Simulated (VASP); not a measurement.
# Cs3N (P6/mmm) in VASP: further runs, part 2 of 2

VASP 6.6.1. Earlier steps stand in the parts before.

## (3) Single point, PBE

This run uses another cell than the first one, of 46.53 Å³/atom.

File INCAR:

```
SYSTEM = Cs3N
ALGO = Normal
EDIFF = 1E-6
ENCUT = 600
GGA = PE
GGA_COMPAT = .FALSE.
ISIF = 2
ISMEAR = 0
LASPH = .TRUE.
LCHARG = .TRUE.
LELF = .TRUE.
LREAL = .FALSE.
LVHAR = .TRUE.
LWAVE = .FALSE.
NBANDS = 24
NELM = 120
PREC = Accurate
SIGMA = 0.15
```

File KPOINTS:

```
k-points
0
G
  3 3 3
  0 0 0
```

File POSCAR:

```
Cs3N
1.0
    6.2224279221     -0.0000000028      0.0000000000
   -3.1112139586      5.3887806552      0.0000000000
    0.0000000000      0.0000000000      5.5503136953
Cs N
3 1
Direct
    0.3333333333      0.6666666667      0.5000000000
    0.6666666667      0.3333333333      0.5000000000
    0.0000000000      0.0000000000      0.0000000000
    0.0000000000      0.0000000000      0.5000000000
```

Potentials or basis: VASP PAW PBE potentials, release 64 (Cs_sv, N).

Run with:

```sh
> cat potpaw_PBE.64/Cs_sv/POTCAR potpaw_PBE.64/N/POTCAR > POTCAR
> mpirun -np 1 vasp_std > vasp.out
```

OUTCAR:

```text
SYSTEM = Cs3N
   EDIFF = 1E-6
   ENCUT = 600
   GGA = PE
   ISIF = 2
   ISMEAR = 0
   LASPH = .TRUE.
   LREAL = .FALSE.
   NELM = 120
   PREC = Accurate

 ion  position               nearest neighbor table
   1  0.333  0.667  0.500-
   2  0.667  0.333  0.500-
   3  0.000  0.000  0.000-
   4  0.000  0.000  0.500-

  LATTYP: Found a hexagonal cell.
 ALAT       =     6.2224279221
 C/A-ratio  =     0.8919852130

  Lattice vectors:

 A1 = (   6.2224279221,  -0.0000000028,   0.0000000000)
 A2 = (  -3.1112139586,   5.3887806552,   0.0000000000)
 A3 = (   0.0000000000,   0.0000000000,   5.5503136953)

Analysis of symmetry for initial positions (statically):
=====================================================================
 Subroutine PRICEL returns:
 Original cell was already a primitive cell.

 Routine SETGRP: Setting up the symmetry group for a
 hexagonal supercell.

[... 147 lines left out ...]
  ---------------------------------------------------
  free energy    TOTEN  =        -8.34736452 eV

  energy without entropy =       -8.34527958  energy(sigma->0) =       -8.34632205

 E-fermi :   2.1718     XC(G=0):  -7.3788

 val. band max:        1.9184830935   @ k =   0.0000   0.0000   0.3333
 cond. band min:       2.4651250801   @ k =   0.3333   0.0000   0.3333
 fundamental gap:      0.5466419866
 Fermi energy:         2.1718052677

 k-point     1 :       0.0000    0.0000    0.0000
  band No.  band energies     occupation
      1     -21.5341      2.00000
      2     -21.1326      2.00000
      3     -20.1322      2.00000
      4      -9.0140      2.00000
      5      -8.8209      2.00000
      6      -8.8209      2.00000
[... 151 lines left out ...]
     23       5.3710      0.00000
     24       5.3710      0.00000

------------------------ aborting loop because EDIFF is reached ----------------------------------------

  FORCE on cell =-STRESS in cart. coord.  units (eV):
  Direction    XX          YY          ZZ          XY          YZ          ZX
  --------------------------------------------------------------------------------------
  -------------------------------------------------------------------------------------
  Total        0.0215359      0.0215359      0.5166180      0.0000000     -0.0000000      0.0000000
  in kB        0.1853981      0.1853981      4.4474618      0.0000000     -0.0000000      0.0000000
  external PRESSURE =       1.6060860 kB  Pullay stress =       0.0000000 kB

 VOLUME and BASIS-vectors are now :
 -----------------------------------------------------------------------------
  energy-cutoff  :      600.00
  volume of cell :      186.11
      direct lattice vectors                 reciprocal lattice vectors
     6.222427922 -0.000000003  0.000000000     0.160708973  0.092785369  0.000000000
    -3.111213959  5.388780655  0.000000000     0.000000000  0.185570737  0.000000000
     0.000000000  0.000000000  5.550313695     0.000000000  0.000000000  0.180169997

 POSITION                                       TOTAL-FORCE (eV/Angst)
 -----------------------------------------------------------------------------------
      0.00000      3.59252      2.77516         0.000000     -0.000000      0.000000
      3.11121      1.79626      2.77516        -0.000000      0.000000      0.000000
      0.00000      0.00000      0.00000        -0.000000     -0.000000      0.000000
      0.00000      0.00000      2.77516        -0.000000     -0.000000      0.000000
 -----------------------------------------------------------------------------------
    total drift:                                0.000000     -0.000000      0.000000

  FREE ENERGIE OF THE ION-ELECTRON SYSTEM (eV)
  ---------------------------------------------------
  free  energy   TOTEN  =        -8.3473645239 eV

  energy  without entropy=       -8.3452795765  energy(sigma->0) =       -8.34632205
```

OSZICAR:

```text
N       E                     dE             d eps       ncg     rms          rms(c)
DAV:   1     0.241589702154E+03    0.24159E+03   -0.13793E+04   288   0.124E+03
DAV:   2     0.123379356683E+02   -0.22925E+03   -0.21346E+03   416   0.202E+02
DAV:   3    -0.162014792960E+02   -0.28539E+02   -0.28266E+02   376   0.803E+01
[... 14 lines left out ...]
DAV:  18    -0.834737812958E+01    0.59601E-03   -0.28984E-03   408   0.217E-01    0.422E-02
DAV:  19    -0.834756198597E+01   -0.18386E-03   -0.59499E-04   368   0.981E-02    0.899E-02
DAV:  20    -0.834740451056E+01    0.15748E-03   -0.21240E-04   400   0.613E-02    0.388E-02
DAV:  21    -0.834736499198E+01    0.39519E-04   -0.13724E-04   416   0.442E-02    0.979E-03
DAV:  22    -0.834736452386E+01    0.46812E-06   -0.51814E-06   336   0.105E-02
   1 F= -.83473645E+01 E0= -.83463221E+01  d E =-.208495E-02
```

stdout:

```text
POSCAR found type information on POSCAR CsN
 POSCAR found :  2 types and       4 ions
 scaLAPACK will be used
 LDA part: xc-table for (Slater+PW92), standard interpolation
 POSCAR, INCAR and KPOINTS ok, starting setup
 FFT: planning ... GRIDC
 FFT: planning ... GRID_SOFT
 FFT: planning ... GRID
 WAVECAR not read
 entering main loop
```

Wall time 74 s (1 thread of Intel Xeon 8259CL, shared host); peak memory 0.34 GiB.

Results:

```yaml
Free_energy: -8.3474 eV
Pressure: 0.2 GPa
Band_gap_on_the_k_mesh: zero (bands 16 and 17 overlap by 0.55 eV)
```

Stress tensor (GPa, compression positive):
```
0.02 0.00 0.00
0.00 0.02 0.00
0.00 0.00 0.44
```

Levels at points of the mesh, in eV from the Fermi level:
| k point | band 13 | band 14 | band 15 | band 16 | band 17 | band 18 | band 19 | band 20 |
| --- | --- | --- | --- | --- | --- | --- | --- | --- |
| (0.00, 0.00, 0.00) | -9.08 | -1.27 | -0.43 | -0.43 | 0.79 | 2.32 | 2.35 | 2.36 |

Caveat: the k points lie up to 0.39 Å⁻¹ apart, too coarse for converged energies and pressures of a metal; spin-orbit coupling is left out, which moves the levels of the heavy elements.

## (4) Relaxation of cell and atoms, PBE

This run uses another cell than the first one, of 40.87 Å³/atom.

File INCAR:

```
SYSTEM = Cs3N
ALGO = Normal ; EDIFF = 1E-7
EDIFFG = -0.08 ; ENCUT = 600
GGA = PE ; GGA_COMPAT = .False.
IBRION = 2 ; ISIF = 3
ISMEAR = 0 ; LASPH = .True.
LCHARG = .False. ; LREAL = .False.
LWAVE = .False. ; NELM = 120
NELMIN = 4 ; NSW = 36
PREC = Accurate ; SIGMA = 0.15
```

File KPOINTS:

```
k-points
0
Gamma
  3 3 3
  0 0 0
```

File POSCAR:

```
Cs3N
1.0
    6.4402649300      0.0000000000      0.0000000000
   -3.2201324600      5.5774330400      0.0000000000
    0.0000000000      0.0000000000      4.5510400600
Cs N
3 1
Direct
    0.3333333300      0.6666666700      0.5000000000
    0.6666666700      0.3333333300      0.5000000000
    0.0000000000      0.0000000000      0.0000000000
    0.0000000000      0.0000000000      0.5000000000
```

Run with:

```sh
> cat potpaw_PBE.64/Cs_sv/POTCAR potpaw_PBE.64/N/POTCAR > POTCAR
> mpirun -np 1 vasp_std > vasp.out
```

Wall time 3.4 min (1 thread of Intel Xeon 8481C, shared host); peak memory 0.33 GiB.

It converged, with:

- Free energy: -8.3423 eV
- Relaxed volume: 47.46 Å³/atom
- Relaxed cell: a = 6.253 Å, b = 6.253 Å, c = 5.607 Å, α = 90.00°, β = 90.00°, γ = 120.00°
- Space group after relaxing (to 0.1 Å): P6/mmm (No. 191)
- Energy gained by relaxing: 304.2 meV/atom
- Ionic steps: 7
- Pressure after relaxing: -0.1 GPa
- Band gap on the k mesh: zero (bands 16 and 17 overlap by 0.57 eV)

Stress tensor (GPa, compression positive):
```
-0.12  0.00  0.00
 0.00 -0.12  0.00
 0.00  0.00 -0.01
```

Step by step:
```csv
step,energy change (eV),largest force (eV/Å),pressure (GPa),volume (Å³)
1,0.0000,0.0000,3.80,163.47
2,-1.0299,0.0000,0.90,186.54
3,-1.1784,0.0000,-0.57,204.42
4,-1.1807,0.0000,-0.48,202.75
5,-1.1809,0.0000,-0.43,201.96
6,-1.1985,0.0000,-0.33,197.75
7,-1.2167,0.0000,-0.08,189.85
```

Final structure:
```
Cs N
1.0
     6.25276    0.00000    0.00000
    -3.12638    5.41505    0.00000
     0.00000    0.00000    5.60694
Cs N
3 1
Direct
  0.33333 0.66667 0.50000
  0.66667 0.33333 0.50000
  0.00000 0.00000 0.00000
  0.00000 0.00000 0.50000
```

Levels at points of the mesh, in eV from the Fermi level:
| k point | band 13 | band 14 | band 15 | band 16 | band 17 | band 18 | band 19 | band 20 |
| --- | --- | --- | --- | --- | --- | --- | --- | --- |
| (0.00, 0.00, 0.00) | -9.09 | -1.26 | -0.43 | -0.43 | 0.70 | 2.29 | 2.34 | 2.35 |

Caveat: the k points lie up to 0.39 Å⁻¹ apart in the final cell, too coarse for converged energies and pressures of a metal; the volume moved by over 15 % at a fixed basis, so the end points are rough; spin-orbit coupling is left out, which moves the levels of the heavy elements.

## (5) Relaxation of cell and atoms, PBE

This run uses another cell than the first one, of 43.11 Å³/atom.

File INCAR:

```
PREC = Accurate
ENCUT = 600
EDIFF = 1E-7
ISMEAR = 0
SIGMA = 0.15
LREAL = F
LASPH = T
NELM = 120
ALGO = Normal
ISIF = 3
LWAVE = F
LCHARG = F
GGA = PE
IBRION = 2
NSW = 36
EDIFFG = -0.08
GGA_COMPAT = F
NELMIN = 4
```

File KPOINTS:

```
regular mesh
0
Gamma
  3 3 3
```

File POSCAR:

```
Cs3N
1.0
    5.7352604400      0.0000000000      0.0000000000
   -2.8676302200      4.9668812400      0.0000000000
    0.0000000000      0.0000000000      6.0529717900
Cs N
3 1
Direct
    0.0000000000      0.0000000000      0.5000000000
    0.3333333300      0.6666666700      0.0000000000
    0.6666666700      0.3333333300      0.0000000000
    0.0000000000      0.0000000000      0.0000000000
```

Run with:

```sh
> cat potpaw_PBE.64/Cs_sv/POTCAR potpaw_PBE.64/N/POTCAR > POTCAR
> mpirun -np 1 vasp_std > vasp.out
```

Wall time 3.9 min (1 thread of Intel Xeon 8481C, shared host); peak memory 0.34 GiB.

It converged, with:

| Property | Result |
| --- | --- |
| Free energy | -8.3475 eV |
| Relaxed volume | 47.78 Å³/atom |
| Relaxed cell | a = 6.251 Å, b = 6.251 Å, c = 5.647 Å, α = 90.00°, β = 90.00°, γ = 120.00° |
| Space group after relaxing (to 0.1 Å) | P6/mmm (No. 191) |
| Energy gained by relaxing | 71.2 meV/atom |
| Ionic steps | 7 |
| Pressure after relaxing | -0.1 GPa |
| Band gap on the k mesh | zero (bands 16 and 17 overlap by 0.58 eV) |

The path:
```
step  energy change (eV)  largest force (eV/Å)  pressure (GPa)  volume (Å³)
   1              0.0000                0.0000            1.70       172.43
   2             -0.1854                0.0000            0.40       183.94
   3             -0.2446                0.0000           -0.24       193.53
   4             -0.2514                0.0000           -0.42       197.41
   5             -0.2519                0.0000           -0.47       198.53
   6             -0.2751                0.0000           -0.32       194.70
   7             -0.2849                0.0000           -0.12       191.12
```

Final structure:
```
CELL_PARAMETERS angstrom
6.25145 0.00000 0.00000
-3.12573 5.41392 0.00000
0.00000 0.00000 5.64703
ATOMIC_POSITIONS crystal
Cs 0.00000 0.00000 0.50000
Cs 0.33333 0.66667 0.00000
Cs 0.66667 0.33333 0.00000
N 0.00000 0.00000 0.00000
```

Levels at points of the mesh, in eV from the Fermi level:
```csv
k point,band 14,band 15,band 16,band 17,band 18,band 19
"(0.00, 0.00, 0.00)",-1.26,-0.43,-0.43,0.63,2.34,2.34
```

Caveat: the k points lie up to 0.39 Å⁻¹ apart in the final cell, too coarse for converged energies and pressures of a metal; spin-orbit coupling is left out, which moves the levels of the heavy elements.

## (6) Summary

```csv
task,cell,gap on the mesh (eV),pressure (GPa),relaxed volume (Å³/atom)
single point,"a = 6.141, b = 6.141, c = 5.633 Å, angles 90.0, 90.0, 120.0°, 4 atoms",none,0.2,-
single point,"a = 6.222, b = 6.222, c = 5.550 Å, angles 90.0, 90.0, 120.0°, 4 atoms",none,0.2,-
relaxation of cell and atoms,"relaxed from a = 6.440, b = 6.440, c = 4.551 Å, angles 90.0, 90.0, 120.0°, 4 atoms",none,-0.1,47.46
relaxation of cell and atoms,"relaxed from a = 5.735, b = 5.735, c = 6.053 Å, angles 90.0, 90.0, 120.0°, 4 atoms",none,-0.1,47.78
```

Alike in all rows: level PBE; potentials or basis VASP PAW PBE potentials, release 64 (Cs_sv, N); no spin polarisation; k mesh 3 × 3 × 3; cutoff (eV) 600; smearing gaussian 0.15 eV.

Caveats: all runs use coarse meshes; spin-orbit coupling is left out, which moves the levels of the heavy elements; the volume moved by over 15 % at a fixed basis, so the end points are rough (at least some runs).

Absolute energies hang on the potentials; compare differences alone.

The gap in the log of VASP goes by the Fermi energy; the results here count the filled bands.